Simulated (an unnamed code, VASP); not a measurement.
**WS2 in VASP and in the unnamed code**

```
W S
1.0
     3.18162    0.00000    0.00000
    -1.59081    2.75536    0.00000
     0.00000    0.00000   13.06738
W S
2 4
Direct
  0.33333 0.66667 0.25000
  0.66667 0.33333 0.75000
  0.33333 0.66667 0.63066
  0.66667 0.33333 0.13066
  0.33333 0.66667 0.86934
  0.66667 0.33333 0.36934
```

Alike in both runs: functional r2SCAN; k mesh 12 × 12 × 2; occupations gaussian, width 0.02 eV; no spin polarisation.

The unnamed code relaxed the structure, and its values are those at the end. VASP's run is a single point on that final structure, the one shown.

|  | VASP | unnamed code |
| --- | --- | --- |
| version | VASP 6.6.1 | unnamed code |
| potentials or method | VASP PAW PBE potentials, release 64 (W_sv, S) | scalar-relativistic, plane waves, PAW |
| plane-wave cutoff (eV) | 520 | 500 |
| valence electrons in the cell | 52 | 52 |

|  | VASP | unnamed code | unnamed code less VASP |
| --- | --- | --- | --- |
| gap on the k mesh at the Fermi level (eV) | 1.38 | 1.37 | -0.009 |
| least direct gap on the mesh (eV) | 1.88 | 1.88 | -0.004 |
| pressure (GPa) | 0.2 | 0.0 | -0.18 |
| rms of the force components (eV/Å) | 0.010 | 0.000 | -0.0098 |

VASP's potentials were made for PBE, not for r2SCAN.

Neither program's run includes spin-orbit coupling.

How long it took:

- unnamed code: 13 s of wall time on 8 threads of an AMD EPYC 7R43 (Zen 3), started by `dft run input.yaml --threads 8 --pin off --max-ram 20480MiB --backend cpu --events-out ev --progress --plain --runs-dir out`.

Each time is that of a single run on a shared host, so it is rough. The unnamed code's time covers its whole relaxation, of 6 steps. The unnamed code was a development build.
